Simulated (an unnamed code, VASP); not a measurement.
## Two plane-wave programs on Ba

```
Ba
1.0
    -2.47244    2.51009    2.47244
     2.54774   -2.51009    2.54774
     2.47244    2.51009   -2.47244
Ba
1
Direct
  0.00000 0.00000 0.00000
```

Change from the starting cell: strain +0.0300 x Voigt [0, 0, 0, 0, 1, 0], atoms carried along.

Alike in both runs: task single point; functional PBE; k mesh 18 × 18 × 18; occupations gaussian, width 0.15 eV; no spin polarisation.

|  | VASP | unnamed code |
| --- | --- | --- |
| version | VASP 6.6.1 | unnamed code |
| potentials or method | VASP PAW PBE potentials, release 64 (Ba_sv) | scalar-relativistic, plane waves, PAW |
| plane-wave cutoff (eV) | 520 | 420 |
| valence electrons in the cell | 10 | 10 |

|  | VASP | unnamed code | unnamed code less VASP |
| --- | --- | --- | --- |
| gap on the k mesh at the Fermi level (eV) | none | none | - |
| pressure (GPa) | 0.1 | 0.0 | -0.05 |
| traceless stress, the component that is largest in VASP (GPa) | -0.31 | -0.31 | +0.002 |

A gap of «none» marks a metal or a gap that the smearing closes.

Spin-orbit coupling is off throughout.
